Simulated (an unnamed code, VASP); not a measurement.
MgO: VASP beside the unnamed code

Contents of POSCAR:

```
MgO
1.0
    0.0000000000      2.1021086852      2.2124693912
    2.1021086852      0.0000000000      2.2124693912
    2.1021086852      2.1021086852      0.0000000000
Mg O
1 1
Direct
    0.0000000000      0.0000000000      0.0000000000
    0.5000000000      0.5000000000      0.5000000000
```

Contents of INCAR.step1:

```
  PREC = Accurate
  ENCUT = 920
  ISMEAR = 0
  SIGMA = 0.05
  LREAL = F
  LASPH = T
  NELM = 120
  NBANDS = 15
  GGA = PE
  ALGO = Normal
  EDIFF = 1E-5
  LWAVE = T
  LCHARG = F
  GGA_COMPAT = F
```

File INCAR.step2:

```
  PREC = Accurate
  ENCUT = 920
  EDIFF = 1E-6
  ISMEAR = 0
  SIGMA = 0.05
  LREAL = F
  LASPH = T
  NELM = 120
  ALGO = Normal
  ISIF = 2
  LWAVE = F
  LCHARG = F
  METAGGA = R2SCAN
  LMIXTAU = T
  NBANDS = 15
  ISTART = 1
  GGA_COMPAT = F
```

KPOINTS

```
Automatic mesh
0
Gamma
  10 10 10
```

Input for the unnamed code:

```yaml
crystal:
  lattice:
    - [0.0, 2.1021086852, 2.2124693912]
    - [2.1021086852, 0.0, 2.2124693912]
    - [2.1021086852, 2.1021086852, 0.0]
  atoms:
    - { symbol: Mg, position: [0.0, 0.0, 0.0] }
    - { symbol: O, position: [0.5, 0.5, 0.5] }
basis:
  ecutwfc: 500
kpoints:
  mp_grid: { grid: [10, 10, 10] }
hamiltonian:
  xc: r2scan
scf:
  occupations: { method: gaussian, width: 0.05 }
output:
  forces: true
  stress: true
  eigenvalues: true
```

Change from the starting cell: strain +0.0525 x Voigt [0, 0, 1, 0, 0, 0], atoms carried along.

Alike in both runs: task single point; functional r2SCAN; k mesh 10 × 10 × 10; occupations gaussian, width 0.05 eV; no spin polarisation.

|  | VASP | unnamed code |
| --- | --- | --- |
| version | VASP 6.6.1 | unnamed code |
| potentials or method | VASP PAW PBE potentials, release 64 (Mg_sv, O) | scalar-relativistic, plane waves, PAW |
| plane-wave cutoff (eV) | 920 | 500 |
| valence electrons in the cell | 16 | 16 |

|  | VASP | unnamed code | unnamed code less VASP |
| --- | --- | --- | --- |
| gap on the k mesh at the Fermi level (eV) | 5.12 | 5.10 | -0.018 |
| least direct gap on the mesh (eV) | 5.12 | 5.10 | -0.018 |
| pressure (GPa) | -6.4 | -6.9 | -0.50 |
| traceless stress, the component that is largest in VASP (GPa) | -5.03 | -4.93 | +0.100 |

VASP's potentials were made for PBE, not for r2SCAN. The functional is the same, so the differences come from potentials, cutoffs and numerics.

Run times:

- unnamed code: 3.5 s of wall time on 1 thread of an Arm Neoverse V1, started by `dft run input.yaml --threads 1 --pin off --max-ram 2560MiB --backend cpu --events-out ev --progress --plain --runs-dir out`.

Each time is that of a single run on a shared host, so it is rough. A time includes anything else that the run computed. The unnamed code was a development build. These times show the scale of the cost.
